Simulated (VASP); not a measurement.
MoS2:

```
Mo S
1.0
     1.58550    0.91539    6.11500
    -1.58550    0.91539    6.11500
     0.00000   -1.83078    6.11500
Mo S
1 2
Direct
  0.00000 0.00000 0.00000
  0.25000 0.25000 0.25000
  0.75000 0.75000 0.75000
```

- Program: VASP 6.6.1
- Task: relaxation of cell and atoms
- Functional: PBEsol
- Potentials or basis: VASP PAW PBE potentials, release 64 (Mo_sv, S)
- Cutoff: 600 eV
- k mesh: 10 × 10 × 10
- Occupations: fermi-dirac, width 0.05 eV
- Spin: no spin polarisation
- Hubbard terms: Mo d U = 4.0 eV

At the start: pressure 5.3 GPa; volume 17.75 Å³/atom.

Q: Where does the relaxation end?

A: Over 19 steps the energy falls by 18.3 meV/atom and the volume is 17.57 Å³/atom (-1.0 %); space group R-3m (No. 166, to 0.1 Å) before and after.

The path:
```csv
step,energy change (eV),largest force (eV/Å),pressure (GPa),volume (Å³)
1,0.0000,0.9511,5.26,53.25
2,0.0975,1.1783,-9.89,57.86
3,-0.0442,0.1058,-0.93,54.83
4,-0.0443,0.1277,-0.80,54.79
5,-0.0503,0.0770,-0.43,54.33
6,-0.0518,0.0351,-0.12,53.95
7,-0.0518,0.0369,-0.14,53.97
8,-0.0522,0.0600,0.05,53.83
9,-0.0526,0.1114,0.49,53.53
10,-0.0527,0.1082,0.48,53.52
11,-0.0529,0.0994,0.41,53.48
12,-0.0534,0.0822,0.30,53.41
13,-0.0542,0.0475,0.07,53.26
14,-0.0547,0.0215,-0.35,52.95
15,-0.0547,0.0090,-0.27,53.00
16,-0.0548,0.0004,-0.15,52.87
17,-0.0548,0.0090,-0.03,52.76
18,-0.0549,0.0062,-0.04,52.75
19,-0.0549,0.0029,0.00,52.71
```

Final structure:
```
Mo S
1.0
     1.57880    0.91152    6.10485
    -1.57880    0.91152    6.10485
     0.00000   -1.82304    6.10485
Mo S
1 2
Cartesian
  0.0000 0.0000 0.0000
  0.0000 0.0000 4.5119
  0.0000 0.0000 13.8026
```

Caveat: the PAW data sets were made with another functional, which shifts forces and pressure a little; U without spin polarisation on a metal has little footing.

Time and hardware: the PBEsol+U cell relaxation behind this (3 atoms in its input) took 97 min of wall time on one MPI rank of Intel Xeon Platinum 8259CL (Skylake/Cascade Lake). Launch command: `mpirun -np 1 vasp_std > vasp.out`. The host was shared, so the time is rough.
